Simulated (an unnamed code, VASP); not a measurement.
Two plane-wave programs on TaTeS

```
Ta S Te
1.0
     3.49646    0.00000    0.00000
    -1.74823    3.02802    0.00000
     0.00000    0.00000   32.00000
Ta S Te
1 1 1
Cartesian
  0.0000 0.0000 16.1767
  0.0000 2.0187 17.5915
  1.7482 1.0093 14.2318
```

Alike in both runs: functional PBE; dispersion D3(BJ); k mesh 15 × 15 × 1; occupations gaussian, width 0.1 eV; no spin polarisation.

The unnamed code relaxed the structure, and its values are those at the end. VASP's run is a single point on that final structure, the one shown.

```csv
,VASP,unnamed code
version,VASP 6.6.1,unnamed code
potentials or method,"VASP PAW PBE potentials, release 64 (Ta_pv, S, Te), cutoff 520 eV","scalar-relativistic, plane waves, PAW"
valence electrons in the cell,23,35
```

The unnamed code gave:

```
gap on the k mesh at the Fermi level (eV) : none
rms of the force components (eV/Å)        : 0.001
```

Task: What did VASP give for the same quantities?

Result: gap on the k mesh at the Fermi level (eV): none; rms of the force components (eV/Å): 0.008.

A gap of «none» marks a metal or a gap that the smearing closes. VASP's potentials hold 23 valence electrons a cell and the unnamed code's 35, so a difference there can come from the potentials and not from the codes.

Neither program's run includes spin-orbit coupling.
